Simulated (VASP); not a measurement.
Here is a VASP 6.6.1 calculation.

File INCAR:

```
ALGO = Normal
EDIFF = 1E-6
ENCUT = 500
GGA = PS
GGA_COMPAT = F
ISIF = 2
ISMEAR = 1
LASPH = T
LCHARG = F
LREAL = F
LWAVE = F
NBANDS = 26
NELM = 120
PREC = Accurate
SIGMA = 0.1
```

Contents of KPOINTS:

```
k-points
0
Gamma
  6 6 6
```

The input POSCAR:

```
SiAu3
1.0
    0.0000000000      3.2857340000      3.2857340000
    3.2857340000      0.0000000000      3.2857340000
    3.2857340000      3.2857340000      0.0000000000
Si Au
1 3
Direct
    0.0000000000      0.0000000000      0.0000000000
    0.2500000000      0.2500000000      0.2500000000
    0.7500000000      0.7500000000      0.7500000000
    0.5000000000      0.5000000000      0.5000000000
```

Potentials or basis: VASP PAW PBE potentials, release 64 (Si, Au).

Run with:

```sh
$ cat potpaw_PBE.64/Si/POTCAR potpaw_PBE.64/Au/POTCAR > POTCAR
$ mpirun -np 1 vasp_std > vasp.out
```

**Question.** Predict the band gap on the k mesh.

**Answer.** Zero (an odd number of electrons rules out a gap without spin polarisation).

**Question.** Estimate the pressure.

**Answer.** -7.5 GPa.

Caveat: the cell stands under tension; the PAW data sets were made with another functional, which shifts forces and pressure a little; spin-orbit coupling is left out, which moves the levels of the heavy elements.

Timing: the PBEsol single point behind this (4 atoms in its input) needed 16 s on one MPI rank of Intel Xeon 8481C. The host was shared, so the time is rough.
